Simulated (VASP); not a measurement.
Runs of VASP 6.6.1 on PtSe2. The structure is that of space group P-3m1 (No. 164), or close to it. The cells are those of the table. 

| cell | gap on the mesh (eV) | pressure (GPa) | largest force (eV/Å) |
| --- | --- | --- | --- |
| a = 3.821, b = 3.821, c = 5.194 Å, angles 90.0, 90.0, 120.0°, 3 atoms | none | -8.5 | 0.52 |
| a = 3.691, b = 3.691, c = 5.017 Å, angles 90.0, 90.0, 120.0°, 3 atoms | none | (a) | 0.70 |
| a = 3.757, b = 3.757, c = 5.107 Å, angles 90.0, 90.0, 120.0°, 3 atoms | none | -3.3 | 0.02 |
| a = 3.622, b = 3.622, c = 4.923 Å, angles 90.0, 90.0, 120.0°, 3 atoms | none | 13.8 | 1.56 |

Alike in all rows: task single point; level PBEsol+D4; potentials or basis VASP PAW PBE potentials, release 64 (Pt, Se); no spin polarisation; k mesh 9 × 9 × 6; cutoff (eV) 500; smearing gaussian 0.1 eV.

Q: Estimate the missing entries.

A: (a) 3.9.

Caveats: the PAW data sets were made with another functional, which shifts forces and pressure a little; spin-orbit coupling is left out, which moves the levels of the heavy elements; the cell stands under tension (at least some runs); the cell stands under pressure (at least some runs); the stress differs along the axes, from 9 to 16 GPa (at least some runs).

A k mesh can miss the band edges, and the runs leave out spin-orbit coupling on Pt, Se.

A gap of «none» marks levels without a gap at the run's occupations.

Time and hardware: 4 timed runs behind this (PBEsol+D4 single point; inputs of 3 atoms) took 35 to 66 s of wall time each, on one MPI rank of AMD EPYC (Zen 4) or Intel Xeon 8481C. Launch command: `mpirun -np 1 vasp_std > vasp.out`. The hosts were shared, so the times are rough.
